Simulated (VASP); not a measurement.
HfSeS, 3 atoms in the cell. The cell holds a slab with vacuum, 3 atoms: a = 3.710 Å, b = 3.710 Å, c = 30.619 Å, α = 90.00°, β = 90.00°, γ = 120.00°. 

| Item | Value |
| --- | --- |
| Program | VASP 6.6.1 |
| Task | single point |
| Functional | PBE |
| Potentials or basis | VASP PAW PBE potentials, release 64 (Hf_pv, S, Se) |
| Cutoff | 400 eV |
| k mesh | 6 × 6 × 1 |
| Occupations | gaussian, width 0.01 eV |
| Spin | no spin polarisation |
| Dipole correction | yes |
| Further INCAR settings | ALGO = Normal; EDIFF = 1e-06; NBANDS = 18; NELMDL = -8 |

Potentials or basis: VASP PAW PBE potentials, release 64 (Hf_pv, S, Se).

Launch:

```console
$ cat potpaw_PBE.64/Hf_pv/POTCAR potpaw_PBE.64/S/POTCAR potpaw_PBE.64/Se/POTCAR > POTCAR
$ mpirun -np 1 vasp_std > vasp.out
```

Hardware: 1 thread of Intel Xeon 8481C (shared host).

Problem. How long does it take, and how much memory?

Solution. Wall time 49 s on 1 thread of Intel Xeon 8481C, with other jobs on the host, peak memory 0.34 GiB. Counts: scf iterations 27, k points 7.
